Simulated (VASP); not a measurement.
A run of VASP 6.6.1 is set up as follows.

INCAR

```
PREC = Accurate
ENCUT = 600
EDIFF = 1E-6
ISMEAR = 0
SIGMA = 0.05
LREAL = F
LASPH = T
NELM = 120
ALGO = Normal
ISIF = 2
LWAVE = F
LCHARG = T
GGA = PE
LELF = T
LVHAR = T
NBANDS = 26
GGA_COMPAT = F
```

File KPOINTS:

```
Automatic mesh
0
Gamma
  6 6 10
```

Contents of POSCAR:

```
BN
1.0
    4.4226829661      0.0000000000     -0.2321908557
    0.0000000000      4.4226829661      0.0000000000
   -0.1338326592      0.0000000000      2.6192963307
B N
4 4
Direct
    0.1742811368      0.8257188632      0.5000000000
    0.3257188632      0.3257188632      0.0000000000
    0.6742811368      0.6742811368      0.0000000000
    0.8257188632      0.1742811368      0.5000000000
    0.8126115048      0.8126115048      0.5000000000
    0.3126115048      0.6873884952      0.0000000000
    0.6873884952      0.3126115048      0.0000000000
    0.1873884952      0.1873884952      0.5000000000
```

Potentials or basis: VASP PAW PBE potentials, release 64 (B, N).

Run with:

```bash
$ cat potpaw_PBE.64/B/POTCAR potpaw_PBE.64/N/POTCAR > POTCAR
$ mpirun -np 1 vasp_std > vasp.out
```

(1) Predict the band gap on the k mesh.

(2) Predict the largest force.

(3) What does it give for the pressure?

Results:

(1) 4.58 eV (least direct gap 5.56 eV).

(2) 0.433 eV/Å.

(3) -7.2 GPa.

Caveat: the cell differs from its parent crystal (engineering shear strain xz -0.1050, normal strain along z +0.0275); the stress differs along the axes, from -22 to 2 GPa.

Run time: the PBE single point behind this (8 atoms in its input) needed 4 min on one MPI rank of Intel Xeon 8259CL. The host was shared, so the time is rough.
